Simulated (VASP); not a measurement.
# HfO2 (l.b) (Fm-3m) in VASP: single point with LDA

Aim: the single point of HfO2 (l.b) with LDA.

Program: VASP 6.6.1. These are calculated values, not measurements. Logs are shortened: lines on timing, memory, paths and dates and some standing lists are left out, and cuts for length are marked.

### 1 The cell of the first run

It takes space group Fm-3m (No. 225, cubic). The conventional cell has a = 5.002 Å, b = 5.002 Å, c = 5.002 Å, α = 90.00°, β = 90.00°, γ = 90.00°. Within 2.9 Å of Hf (site symmetry m-3m) lie 8 O at 2.17 Å. Within 2.9 Å of O (site symmetry -43m) lie 4 Hf at 2.17 Å and 6 O at 2.50 Å.

### 2 Single point, LDA

INCAR reads:

```
SYSTEM = HfO2
PREC = Accurate ; ENCUT = 600
EDIFF = 1E-6 ; ISMEAR = 0
SIGMA = 0.02 ; LREAL = .False.
LASPH = .True. ; NELM = 120
ALGO = Normal ; ISIF = 2
LWAVE = .False. ; LCHARG = .False.
NBANDS = 18 ; GGA_COMPAT = .False.
```

KPOINTS reads:

```
Automatic mesh
0
Gamma
  8 8 8
  0 0 0
```

POSCAR reads:

```
HfO2
1.0
    0.0000000000      2.5008846591      2.5008846591
    2.5008846591      0.0000000000      2.5008846591
    2.5008846591      2.5008846591      0.0000000000
Hf O
1 2
Direct
    0.0000000000      0.0000000000      0.0000000000
    0.2500000000      0.2500000000      0.2500000000
    0.7500000000      0.7500000000      0.7500000000
```

Potentials or basis: VASP PAW LDA potentials, release 64 (Hf_pv, O).

Launch:

```
> cat potpaw_LDA.64/Hf_pv/POTCAR potpaw_LDA.64/O/POTCAR > POTCAR
> mpirun -np 1 vasp_std > vasp.out
```

OUTCAR:

```text
SYSTEM = HfO2
   PREC = Accurate
   ENCUT = 600
   EDIFF = 1E-6
   ISMEAR = 0
   LREAL = .False.
   LASPH = .True.
   NELM = 120
   ISIF = 2

 ion  position               nearest neighbor table
   1  0.000  0.000  0.000-   3 2.17   2 2.17   3 2.17   2 2.17   3 2.17   3 2.17   2 2.17   2 2.17

   2  0.250  0.250  0.250-   1 2.17   1 2.17   1 2.17   1 2.17
   3  0.750  0.750  0.750-   1 2.17   1 2.17   1 2.17   1 2.17

  LATTYP: Found a face centered cubic cell.
 ALAT       =     5.0017693182

  Lattice vectors:

 A1 = (   0.0000000000,   2.5008846591,   2.5008846591)
 A2 = (   2.5008846591,   0.0000000000,   2.5008846591)
 A3 = (   2.5008846591,   2.5008846591,   0.0000000000)

Analysis of symmetry for initial positions (statically):
=====================================================================
 Subroutine PRICEL returns:
 Original cell was already a primitive cell.

 Routine SETGRP: Setting up the symmetry group for a
 face centered cubic supercell.

 Subroutine GETGRP returns: Found 48 space group operations
 (whereof 48 operations were pure point group operations)
 out of a pool of 48 trial point group operations.

The static configuration has the point symmetry O_h .

Analysis of symmetry for dynamics (positions and initial velocities):
=====================================================================
 Subroutine PRICEL returns:
 Original cell was already a primitive cell.

 Routine SETGRP: Setting up the symmetry group for a
 face centered cubic supercell.

 Subroutine GETGRP returns: Found 48 space group operations
 (whereof 48 operations were pure point group operations)
 out of a pool of 48 trial point group operations.

The dynamic configuration has the point symmetry O_h .

 Subroutine INISYM returns: Found 48 space group operations
 (whereof 48 operations are pure point group operations),
 and found     1 'primitive' translations

----------------------------------------------------------------------------------------

                                     Primitive cell

  volume of cell :      31.2832

  direct lattice vectors                    reciprocal lattice vectors
     0.000000000  2.500884659  2.500884659    -0.199929252  0.199929252  0.199929252
     2.500884659  0.000000000  2.500884659     0.199929252 -0.199929252  0.199929252
     2.500884659  2.500884659  0.000000000     0.199929252  0.199929252 -0.199929252

  length of vectors
     3.536785003  3.536785003  3.536785003     0.346287623  0.346287623  0.346287623

  position of ions in fractional coordinates (direct lattice)
     0.000000000  0.000000000  0.000000000
     0.250000000  0.250000000  0.250000000
     0.750000000  0.750000000  0.750000000

  ion indices of the primitive-cell ions
   primitive index   ion index
                 1           1
                 2           2
                 3           3

----------------------------------------------------------------------------------------

 KPOINTS: Automatic mesh

Automatic generation of k-mesh.
 Grid dimensions read from file:
 generate k-points for:    8    8    8

 Generating k-lattice:

  Cartesian coordinates                     Fractional coordinates (reciprocal lattice)
    -0.024991157  0.024991157  0.024991157     0.125000000  0.000000000  0.000000000
     0.024991157 -0.024991157  0.024991157     0.000000000  0.125000000  0.000000000
     0.024991157  0.024991157 -0.024991157     0.000000000  0.000000000  0.125000000

  Length of vectors
     0.043285953  0.043285953  0.043285953

  Shift w.r.t. Gamma in fractional coordinates (k-lattice)
     0.000000000  0.000000000  0.000000000

 Subroutine IBZKPT returns following result:
 ===========================================

 Found     29 irreducible k-points:

 Following reciprocal coordinates:
            Coordinates               Weight
  0.000000  0.000000  0.000000      1.000000
  0.125000  0.000000  0.000000      8.000000
  0.250000  0.000000  0.000000      8.000000
  0.375000  0.000000  0.000000      8.000000
  0.500000  0.000000  0.000000      4.000000
  0.125000  0.125000  0.000000      6.000000
[... 16 lines left out ...]
  0.500000  0.250000  0.125000     48.000000
 -0.375000  0.250000  0.125000     24.000000
 [... further k-points ...]
   k-points           NKPTS =     29   k-points in BZ     NKDIM =     29   number of bands    NBANDS=     18
   number of dos      NEDOS =    301   number of ions     NIONS =      3
   total plane-waves  NPLWV =  21952
   dimension x,y,z NGX =    28 NGY =   28 NGZ =   28
   dimension x,y,z NGXF=    56 NGYF=   56 NGZF=   56
   ions per type =               1   2
   NGX,Y,Z   is equivalent  to a cutoff of  13.16, 13.16, 13.16 a.u.
   NGXF,Y,Z  is equivalent  to a cutoff of  26.32, 26.32, 26.32 a.u.
 SYSTEM =  HfO2
   PREC   = accura    normal or accurate (medium, high low for compatibility)
   ISTART =      0    job   : 0-new  1-cont  2-samecut
   ICHARG =      2    charge: 1-file 2-atom 10-const
   ISPIN  =      1    spin polarized calculation?
   LNONCOLLINEAR =      F non collinear calculations
   LSORBIT =      F    spin-orbit coupling
   LASPH  =      T    aspherical Exc in radial PAW
   ENCUT  =  600.0 eV  44.10 Ry    6.64 a.u.   7.06  7.06  7.06*2*pi/ulx,y,z
   NELM   =    120;   NELMIN=  2; NELMDL= -5     # of ELM steps
   EDIFF  = 0.1E-05   stopping-criterion for ELM
   LREAL  =      F    real-space projection
   EDIFFG = 0.1E-04   stopping-criterion for IOM
   NSW    =      0    number of steps for IOM
   IBRION =     -1    ionic relax: 0-MD 1-quasi-New 2-CG
   NFREE  =      0    steps in history (QN), initial steepest desc. (CG)
   ISIF   =      2    stress and relaxation
   ISYM   =      2    0-nonsym 1-usesym 2-fastsym
   POTIM  = 0.5000    time-step for ionic-motion
   TEBEG  =    0.0;   TEEND  =   0.0 temperature during run
   PSTRESS=    0.0 pullay stress
   NELECT =      22.0000    total number of electrons
   NUPDOWN=      -1.0000    fix difference up-down
   EMIN   =  10.00;   EMAX   =-10.00  energy-range for DOS
   EFERMI =   0.00;   METHOD = LEGACY
   ISMEAR =     0;   SIGMA  =   0.02  broadening in eV -4-tet -1-fermi 0-gaus
   EFERMI_NEDOS =   21; number of points for ismear=-14 and -15
   IALGO  =     38    algorithm
   IMIX   =      4    mixing-type and parameters
     AMIX     =   0.40;   BMIX     =  1.00
     AMIX_MAG =   1.60;   BMIX_MAG =  1.00
  volume/ion in A,a.u.               =      10.43        70.37
  Fermi-wavevector in a.u.,A,eV,Ry     =   1.455835  2.751129 28.836931  2.119455
  Thomas-Fermi vector in A             =   2.572823
   LORBIT       =      0    0 simple, 1 ext, 2 COOP (PROOUT), +10 PAW based schemes
   GGA     = CA    functional components
   LHFCALC =     F    Hartree Fock is set to
   AEXX    =    0.0000 exact exchange contribution
   IVDW    =     0    specifies the selected vdW correction
   LEPSILON=     F    determine dielectric tensor
   LRPA    =     F    only Hartree local field effects (RPA)
 non-spin polarized calculation
 Gauss-broadening in eV      SIGMA  =   0.02
  energy-cutoff  :      600.00
  volume of cell :       31.28
 maximum number of plane-waves:      1056
   NGX = 15   NGY = 15   NGZ = 15

 number of electron      22.0000000 magnetization

 Free energy of the ion-electron system (eV)
  ---------------------------------------------------
  ext. energy  EPLUGINS =         0.00000000
  ---------------------------------------------------
  free energy    TOTEN  =       -33.07377637 eV

  energy without entropy =      -33.07377637  energy(sigma->0) =      -33.07377637

 E-fermi :   4.5950     XC(G=0): -12.5262

 val. band max:        4.4136080570   @ k =   0.5000   0.5000   0.0000
 cond. band min:       8.1159596626   @ k =   0.5000   0.5000   0.0000
 fundamental gap:      3.7023516056
 Fermi energy:         4.5950287830

 k-point     1 :       0.0000    0.0000    0.0000
  band No.  band energies     occupation
      1     -24.8993      2.00000
      2     -24.8993      2.00000
      3     -24.8993      2.00000
      4     -14.3195      2.00000
      5     -10.9473      2.00000
      6      -1.2501      2.00000
[... 10 lines left out ...]
     17      15.2999      0.00000
     18      17.2680      0.00000

 k-point     2 :       0.1250    0.0000    0.0000
  band No.  band energies     occupation
      1     -24.9848      2.00000
      2     -24.9085      2.00000
      3     -24.9085      2.00000
      4     -14.0810      2.00000
      5     -11.1460      2.00000
      6      -1.0897      2.00000
[... 10 lines left out ...]
     17      15.0019      0.00000
     18      17.2501      0.00000

 k-point     3 :       0.2500    0.0000    0.0000
  band No.  band energies     occupation
      1     -25.1813      2.00000
      2     -24.9305      2.00000
      3     -24.9305      2.00000
      4     -13.5252      2.00000
      5     -11.5287      2.00000
      6      -0.6980      2.00000
[... 10 lines left out ...]
     17      14.4813      0.00000
     18      17.1677      0.00000

 k-point     4 :       0.3750    0.0000    0.0000
  band No.  band energies     occupation
      1     -25.3656      2.00000
      2     -24.9523      2.00000
      3     -24.9523      2.00000
      4     -13.0819      2.00000
      5     -11.6998      2.00000
      6      -0.3192      2.00000
[... 375 lines left out ...]
      4     -13.0362      2.00000
      5     -11.8229      2.00000
      6      -0.6758      2.00000
[... 10 lines left out ...]
     17      14.5587      0.00000
     18      17.2334      0.00000

 k-point    23 :       0.5000    0.2500    0.1250
  band No.  band energies     occupation
      1     -25.3303      2.00000
      2     -25.0895      2.00000
      3     -24.9838      2.00000
      4     -12.6221      2.00000
      5     -11.9576      2.00000
      6      -0.6888      2.00000
[... 10 lines left out ...]
     17      15.3470      0.00000
     18      17.2227      0.00000

 k-point    24 :      -0.3750    0.2500    0.1250
  band No.  band energies     occupation
      1     -25.3654      2.00000
      2     -25.1171      2.00000
      3     -24.9962      2.00000
      4     -12.5544      2.00000
      5     -11.8875      2.00000
      6      -0.6922      2.00000
[... 10 lines left out ...]
     17      15.4352      0.00000
     18      17.2191      0.00000

 [... further k-points ...]
[... 5 lines left out ...]
  --------------------------------------------------------------------------------------
  -------------------------------------------------------------------------------------
  Total       -0.7103047     -0.7103047     -0.7103047      0.0000000     -0.0000000      0.0000000
  in kB      -36.3784598    -36.3784598    -36.3784598      0.0000000     -0.0000000      0.0000000
  external PRESSURE =     -36.3784598 kB  Pullay stress =       0.0000000 kB

 VOLUME and BASIS-vectors are now :
 -----------------------------------------------------------------------------
  energy-cutoff  :      600.00
  volume of cell :       31.28
      direct lattice vectors                 reciprocal lattice vectors
     0.000000000  2.500884659  2.500884659    -0.199929252  0.199929252  0.199929252
     2.500884659  0.000000000  2.500884659     0.199929252 -0.199929252  0.199929252
     2.500884659  2.500884659  0.000000000     0.199929252  0.199929252 -0.199929252

 POSITION                                       TOTAL-FORCE (eV/Angst)
 -----------------------------------------------------------------------------------
      0.00000      0.00000      0.00000         0.000000     -0.000000     -0.000000
      1.25044      1.25044      1.25044         0.000000      0.000000      0.000000
      3.75133      3.75133      3.75133        -0.000000     -0.000000     -0.000000
 -----------------------------------------------------------------------------------
    total drift:                                0.000000      0.000000      0.000000

  FREE ENERGIE OF THE ION-ELECTRON SYSTEM (eV)
  ---------------------------------------------------
  free  energy   TOTEN  =       -33.0737763653 eV

  energy  without entropy=      -33.0737763653  energy(sigma->0) =      -33.07377637
```

Wall time 28 s (1 thread of Intel Xeon 8259CL, shared host); peak memory 0.15 GiB.

Results:

```yaml
Free_energy: -33.0738 eV
Pressure: -3.6 GPa
Band_gap_on_the_k_mesh: 3.70 eV, direct
```

Levels at points of the mesh, in eV from the valence-band top:
```csv
k point,band 7,band 8,band 9,band 10,band 11,band 12,band 13,band 14,band 15,band 16
"(0.00, 0.00, 0.00)",-5.66,-5.66,-0.63,-0.63,-0.63,3.78,3.78,6.02,10.89,10.89
"(0.50, 0.00, 0.00)",-4.59,-3.13,-2.85,-1.88,-1.88,4.57,4.57,7.33,8.93,9.75
"(0.50, 0.50, 0.00)",-3.57,-3.57,-1.62,-1.62,0.00,3.70,5.54,6.97,8.45,8.45
```

Caveat: spin-orbit coupling is left out, which moves the levels of the heavy elements. A k mesh can miss the band edges.
